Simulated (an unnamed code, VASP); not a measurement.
## Two plane-wave programs on C

File INCAR:

```
PREC = Accurate
ENCUT = 1300
EDIFF = 1E-7
ISMEAR = 0
SIGMA = 0.1
LREAL = False
LASPH = True
NELM = 120
ALGO = Normal
ISIF = 3
LWAVE = False
LCHARG = False
GGA = PE
IBRION = 2
NSW = 90
EDIFFG = -0.04
GGA_COMPAT = False
NELMIN = 4
```

The input KPOINTS:

```
regular mesh
0
Gamma
  8 8 6
```

The input POSCAR:

```
C
1.0
    2.1345895944     -1.2327955467      0.0000000000
    2.1345895944      1.2327955467      0.0000000000
   -0.0815177473      0.0000000000      3.3272567535
C
2
Direct
    0.3329951478      0.3329951478      0.0000050063
    0.6670048522      0.6670048522      0.9999949937
```

Input for the unnamed code:

```yaml
crystal:
  lattice:
    - [2.1345895944, -1.2327955467, 0.0]
    - [2.1345895944, 1.2327955467, 0.0]
    - [-0.0815177473, 0.0, 3.3272567535]
  atoms:
    - { symbol: C, position: [0.3329951478, 0.3329951478, 5.0063e-06] }
    - { symbol: C, position: [0.6670048522, 0.6670048522, 0.9999949937] }
basis:
  ecutwfc: 420
kpoints:
  mp_grid: { grid: [8, 8, 6] }
hamiltonian:
  xc: pbe
scf:
  occupations: { method: gaussian, width: 0.1 }
  lower_state_search: "off"
output:
  forces: true
  stress: true
  eigenvalues: true
relax:
  adjacent_minimum: "off"
  f_tol: 0.04
  max_steps: 70
  cell: { stress_tol: 0.4 }
```

Change from the starting cell: the structure that the rattled cell fell into.

Alike in both runs: task relaxation of cell and atoms; functional PBE; k mesh 8 × 8 × 6; occupations gaussian, width 0.1 eV; no spin polarisation.

|  | VASP | unnamed code |
| --- | --- | --- |
| version | VASP 6.6.1 | unnamed code |
| potentials or method | VASP PAW PBE potentials, release 64 (C_h) | scalar-relativistic, plane waves, PAW |
| plane-wave cutoff (eV) | 1300 | 420 |
| valence electrons in the cell | 8 | 8 |

```tsv
	VASP	unnamed code	unnamed code less VASP
gap on the k mesh at the Fermi level, each at its own relaxed structure (eV)	1.58	1.62	+0.044
relaxed volume (Å³/atom)	10.72	10.86	+0.142
relaxed length of the cell vector where the two differ most in proportion (Å)	4.074	4.130	+0.0561
```

Noted on VASP's run: the volume moved by over 15 %.

How long it took:

- unnamed code: 35 s of wall time on 1 thread of an Intel Xeon at 2.5 GHz (Skylake/Cascade Lake), started by `dft run input.yaml --threads 1 --pin off --max-ram 2560MiB --backend cpu --events-out ev --progress --plain --runs-dir out`.

Each run was timed once on a host shared with other jobs, which can slow it. The unnamed code's time covers its whole relaxation, of 11 steps. The unnamed code was a development build.
